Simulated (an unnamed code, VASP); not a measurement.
**Cu: VASP beside the unnamed code**

```
Cu
1.0
    -1.32948    1.32948    1.36001
     1.32948   -1.32948    1.36001
     1.32948    1.32948   -1.36001
Cu
1
Direct
  0.00000 0.00000 0.00000
```

Change from the starting cell: strain -0.080 along x and y, +0.000 along z, atoms carried along.

Alike in both runs: task single point; functional PBEsol; k mesh 30 × 30 × 30; occupations gaussian, width 0.15 eV; no spin polarisation.

```csv
,VASP,unnamed code
version,VASP 6.6.1,unnamed code
potentials or method,"VASP PAW PBE potentials, release 64 (Cu)","scalar-relativistic, plane waves, PAW"
plane-wave cutoff (eV),520,420
valence electrons in the cell,11,19
```

The unnamed code gave:

| Item | Value |
| --- | --- |
| gap on the k mesh at the Fermi level (eV) | none |
| pressure (GPa) | 41.8 |
| traceless stress, the component that is largest in VASP (GPa) | 0.32 |

Problem. What did VASP give for the same quantities?

Solution. gap on the k mesh at the Fermi level (eV): none; pressure (GPa): 42.5; traceless stress, the component that is largest in VASP (GPa): 0.33.

VASP's potentials were made for PBE, not for PBEsol. A gap of «none» marks a metal or a gap that the smearing closes. Both programs put the cell under a high pressure, so it lies far from rest at this level. The functional is the same, so the differences come from potentials, cutoffs and numerics. VASP's potentials hold 11 valence electrons a cell and the unnamed code's 19, so a difference there can come from the potentials and not from the codes.

Run times:

- unnamed code: 20 s of wall time on 2 threads of an Intel Xeon at 2.5 GHz (Skylake/Cascade Lake), started by `dft run input.yaml --threads 2 --pin off --max-ram 5120MiB --backend cpu --events-out ev --progress --plain --runs-dir out`.

Each time is that of a single run on a host shared with other jobs, which can slow it. A run may also have computed things that aren't shown. The unnamed code was a development build.
